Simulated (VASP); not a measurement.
A run of VASP 6.6.1 is set up as follows.

Contents of INCAR:

```
  PREC = Accurate
  ENCUT = 600
  EDIFF = 1E-6
  ISMEAR = 0
  SIGMA = 0.1
  LREAL = False
  LASPH = True
  NELM = 120
  ALGO = Normal
  ISIF = 2
  LWAVE = False
  LCHARG = True
  GGA = PE
  LELF = True
  LVHAR = True
  NBANDS = 30
  GGA_COMPAT = False
```

The input KPOINTS:

```
regular mesh
0
Gamma
  6 6 2
```

The input POSCAR:

```
Hf2NbO2
1.0
    3.2299196175      0.0000000000      0.0000000000
   -1.6149598088      2.7971924410      0.0000000000
    0.0000000000      0.0000000000      9.4495223104
Hf Nb O
2 1 2
Direct
    0.6666666667      0.3333333333      0.7372163539
    0.3333333333      0.6666666667      0.2627836461
    0.0000000000      0.0000000000      0.0000000000
    0.3333333333      0.6666666667      0.6406925318
    0.6666666667      0.3333333333      0.3593074682
```

Potentials or basis: VASP PAW PBE potentials, release 64 (Hf_pv, Nb_sv, O).

The run is started by

```sh
$ cat potpaw_PBE.64/Hf_pv/POTCAR potpaw_PBE.64/Nb_sv/POTCAR potpaw_PBE.64/O/POTCAR > POTCAR
$ mpirun -np 1 vasp_std > vasp.out
```

(1) What does it give for the pressure?

(2) What does it give for the largest force?

## Answers

(1) -1.0 GPa.

(2) 0.200 eV/Å.

Caveat: the k points lie up to 0.37 Å⁻¹ apart, too coarse for converged energies and pressures of a metal.

The PBE single point behind this (5 atoms in its input) took 99 s (wall time) on one MPI rank of Intel Xeon (Emerald Rapids). The host was shared with other jobs.
